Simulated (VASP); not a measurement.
# Ta16H3CCl: single point with PBE+D3(BJ)

The system is Ta16H3CCl, a slab with vacuum.

```xyz
21
Lattice="6.5699 0.0000 0.0000 0.0000 6.5699 0.0000 0.0000 0.0000 25.0752" Properties=species:S:1:pos:R:3 pbc="T T T"
Ta    1.6425    4.9274    8.0000
Ta    1.6425    1.6425    8.0000
Ta    4.9274    4.9274    8.0000
Ta    4.9274    1.6425    8.0000
Ta    3.2849    3.2849    9.6425
Ta    3.2849    0.0000    9.6425
Ta    0.0000    3.2849    9.6425
Ta    0.0000    0.0000    9.6425
Ta    4.9275    1.6383   11.3023
Ta    4.9273    4.9444   11.2726
Ta    1.6426    1.6485   11.2980
Ta    1.6431    4.9173   11.2447
Ta    0.1092   -0.0302   12.8757
Ta   -0.0078    3.3551   12.7984
Ta    3.1770   -0.0294   12.8761
Ta    3.2930    3.3529   12.7993
C    -1.6288   -0.9829   16.1378
Cl   -1.6366    0.3923   14.8440
H    -1.6415   -1.9028   15.5419
H    -0.7054   -0.8592   16.7112
H    -2.5345   -0.8486   16.7362
```

| Item | Value |
| --- | --- |
| Program | VASP 6.6.1 |
| Task | single point |
| Functional | PBE |
| Dispersion | D3(BJ) |
| Potentials or basis | VASP PAW PBE potentials, release 64 (Ta_pv, C, Cl, H) |
| Cutoff | 520 eV |
| k mesh | 3 × 3 × 1 |
| Occupations | gaussian, width 0.1 eV |
| Spin | no spin polarisation |
| Dipole correction | yes |
| Further INCAR settings | LREAL = Auto; ALGO = Normal; EDIFF = 1e-06; NBANDS = 111 |

- Largest force: 0.777 eV/Å
- Band gap on the k mesh: zero (bands 95 and 96 overlap by 0.16 eV)
- Dispersion energy per atom: -0.336 eV

Forces on the atoms (eV/Å):
```
Ta   0.001  0.025  0.506
Ta   0.001 -0.001  0.577
Ta   0.000  0.002  0.671
Ta  -0.001  0.072  0.773
Ta   0.200 -0.171 -0.620
Ta   0.116  0.123 -0.669
Ta  -0.197 -0.168 -0.618
Ta  -0.111  0.121 -0.669
Ta   0.001  0.014  0.010
Ta   0.001 -0.004  0.004
Ta   0.001 -0.009  0.006
Ta   0.000  0.017  0.010
Ta   0.023  0.000 -0.016
Ta  -0.014 -0.013  0.009
Ta  -0.018  0.000 -0.011
Ta   0.012 -0.008  0.005
C   -0.007  0.038 -0.042
Cl  -0.003 -0.029  0.073
H   -0.001 -0.014 -0.011
H    0.005  0.002  0.004
H   -0.010  0.003  0.006
```

Levels at points of the mesh, in eV from the Fermi level:
```tsv
k point	band 93	band 94	band 95	band 96	band 97	band 98
(0.00, 0.00, 0.00)	-0.08	0.13	0.17	0.21	0.22	0.34
```

Run time: 17 min on 1 thread of AMD EPYC 9R45 96-Core Processor (Zen 5), on a shared host, peak memory 1.1 GiB.

Caveat: spin-orbit coupling is left out, which moves the levels of the heavy elements.
